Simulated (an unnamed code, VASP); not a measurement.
# Two plane-wave programs on Mn

File POSCAR:

```
Mn
1.0
    2.9730918602      0.0000000000      0.0000000000
    0.0000000000      2.9730918602      0.0000000000
    0.0000000000      0.0000000000      2.9730918602
Mn
2
Direct
    0.0000000000      0.0000000000      0.0000000000
    0.5000000000      0.5000000000      0.5000000000
```

Contents of INCAR.step1:

```
SYSTEM = Mn
ALGO = Normal ; EDIFF = 1E-4
ENCUT = 520 ; GGA = PE
ISMEAR = -1 ; ISPIN = 2
LASPH = .TRUE. ; LCHARG = .FALSE.
LMAXMIX = 4 ; LREAL = .FALSE.
LWAVE = .TRUE. ; MAGMOM = 3.833 -3.833
NBANDS = 24 ; NELM = 150
PREC = Accurate ; SIGMA = 0.05
```

INCAR.step2

```
SYSTEM = Mn
ALGO = Normal ; EDIFF = 1E-6
ENCUT = 520 ; ISIF = 2
ISMEAR = -1 ; ISPIN = 2
ISTART = 1 ; LASPH = .TRUE.
LCHARG = .FALSE. ; LMAXMIX = 4
LMIXTAU = .TRUE. ; LORBIT = 11
LREAL = .FALSE. ; LWAVE = .FALSE.
MAGMOM = 3.833 -3.833 ; METAGGA = R2SCAN
NBANDS = 24 ; NELM = 150
PREC = Accurate ; SIGMA = 0.05
```

File KPOINTS:

```
k-points
0
G
  11 11 11
  0 0 0
```

Input for the unnamed code:

```yaml
crystal:
  lattice:
    - [2.9730918602, 0.0, 0.0]
    - [0.0, 2.9730918602, 0.0]
    - [0.0, 0.0, 2.9730918602]
  atoms:
    - { symbol: Mn, position: [0.0, 0.0, 0.0], spin: 3.833 }
    - { symbol: Mn, position: [0.5, 0.5, 0.5], spin: -3.833 }
hamiltonian:
  xc: r2scan
  pseudopotentials:
    kind: paw
    paw:
      Mn: "pseudopotentials/Mn.paw"
basis:
  ecutwfc: 500
  fft_grid_basis: typed
kpoints:
  mp_grid: { grid: [11, 11, 11], shift: [0, 0, 0] }
magnetization:
  spin_polarized: true
scf:
  occupations: { method: fermi_dirac, width: 0.05 }
  lower_state_search: "off"
output:
  stress: true
```

Alike in both runs: task single point; functional r2SCAN; k mesh 11 × 11 × 11; occupations fermi-dirac, width 0.05 eV; collinear spin.

|  | VASP | unnamed code |
| --- | --- | --- |
| version | VASP 6.6.1 | unnamed code |
| potentials or method | VASP PAW PBE potentials, release 64 (Mn_pv) | plane waves (500 eV) with PAW, scalar-relativistic |
| plane-wave cutoff (eV) | 520 | 500 |
| valence electrons in the cell | 26 | 30 |

The unnamed code gave:

* pressure (GPa): 13.2
* net moment per atom (μB): 0.00
* size of the moment on the site where the two differ most (μB): 3.51

Q: Estimate VASP's values.

A: Pressure (GPa): 13.6; net moment per atom (μB): 0.00; size of the moment on the site where the two differ most (μB): 3.58.

VASP's potentials were made for PBE, not for r2SCAN. Site moments also hang on the region over which each program counts them. With one functional, cell and mesh, what is left measures potentials, basis and numerics. VASP's potentials hold 26 valence electrons a cell and the unnamed code's 30, so a difference there can come from the potentials and not from the codes. The unnamed code's warnings: stability check not made.

Run times:

|  | unnamed code | VASP |
| --- | --- | --- |
| wall time | 10 s | not given |
| run on | 1 thread | 1 core |
| processor | Intel Xeon Platinum 8259CL (Skylake/Cascade Lake) | Intel Xeon 6975P-C (Granite Rapids) |
| launch command | `dft run input.yaml --threads 1 --pin off --max-ram 3584MiB --backend cpu --events-out ev --progress --plain --runs-dir out` | `mpirun -np 1 vasp_std > vasp.out` |

Each run was timed once on a shared host, so it is rough. A run may also have computed things that aren't shown. The unnamed code was a development build.
